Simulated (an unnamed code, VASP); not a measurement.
## Ga: VASP beside the unnamed code

File INCAR:

```
PREC     = Accurate       # precision mode
ENCUT    = 520            # plane-wave cutoff, eV
EDIFF    = 1E-7           # SCF threshold, eV
ISMEAR   = 0              # smearing method
SIGMA    = 0.15           # smearing width, eV
LREAL    = F              # projectors in reciprocal space
LASPH    = T              # aspherical terms in the spheres
NELM     = 100            # most SCF steps
ALGO     = Fast           # electronic algorithm
ISIF     = 2              # what is computed and relaxed
LWAVE    = F              # write WAVECAR
LCHARG   = F              # write CHGCAR
GGA      = CA             # functional
NBANDS   = 34             # bands
```

File KPOINTS:

```
Automatic mesh
0
Gamma
  10 10 10
```

File POSCAR:

```
Ga
1.0
    2.2085777266     -3.7454996903     -0.3312866590
    2.2085777266      3.7454996903     -0.3312866590
   -0.6658609293      0.0000000000      4.1061423973
Ga
4
Direct
    0.1560190462      0.8439809538      0.0845038705
    0.6560190462      0.3439809538      0.4154961295
    0.8439809538      0.1560190462      0.9154961295
    0.3439809538      0.6560190462      0.5845038705
```

Input for the unnamed code:

```yaml
crystal:
  lattice:
    - [2.2085777266, -3.7454996903, -0.331286659]
    - [2.2085777266, 3.7454996903, -0.331286659]
    - [-0.6658609293, 0.0, 4.1061423973]
  atoms:
    - { symbol: Ga, position: [0.1560190462, 0.8439809538, 0.0845038705] }
    - { symbol: Ga, position: [0.6560190462, 0.3439809538, 0.4154961295] }
    - { symbol: Ga, position: [0.8439809538, 0.1560190462, 0.9154961295] }
    - { symbol: Ga, position: [0.3439809538, 0.6560190462, 0.5845038705] }
basis:
  ecutwfc: 420
kpoints:
  mp_grid: { grid: [10, 10, 10] }
hamiltonian:
  xc: lda
  pseudopotentials: { kind: paw }
scf:
  occupations: { method: gaussian, width: 0.15 }
output:
  forces: true
  stress: true
  eigenvalues: true
```

Change from the starting cell: engineering shear strain xz -0.3000, normal strain along z -0.0750.

Alike in both runs: task single point; functional LDA; k mesh 10 × 10 × 10; occupations gaussian, width 0.15 eV; no spin polarisation.

```csv
,VASP,unnamed code
version,VASP 6.6.1,unnamed code
potentials or method,"VASP PAW LDA potentials, release 64 (Ga_d)","scalar-relativistic, plane waves, PAW"
plane-wave cutoff (eV),520,420
valence electrons in the cell,52,52
```

|  | VASP | unnamed code | unnamed code less VASP |
| --- | --- | --- | --- |
| gap on the k mesh at the Fermi level (eV) | none | none | - |
| pressure (GPa) | 16.6 | 16.3 | -0.40 |
| traceless stress, the component that is largest in VASP (GPa) | 12.39 | 12.22 | -0.176 |
| rms of the force components (eV/Å) | 1.091 | 1.073 | -0.0182 |

LDA's correlation is that of Perdew and Zunger in VASP and of Perdew and Wang (1992) in the unnamed code. Atom by atom the forces differ by 0.018 eV/Å (rms over components). A gap of «none» marks a metal or a gap that the smearing closes.

Time and hardware:

- unnamed code: 16 s of wall time on 4 threads of an Arm Neoverse N1, started by `dft run input.yaml --threads 4 --pin off --max-ram 8192MiB --backend cpu --events-out ev --progress --plain --runs-dir out`.

Each time is that of a single run on a host shared with other jobs, which can slow it. A run may also have computed things that aren't shown. The unnamed code was a development build. These times show the scale of the cost.
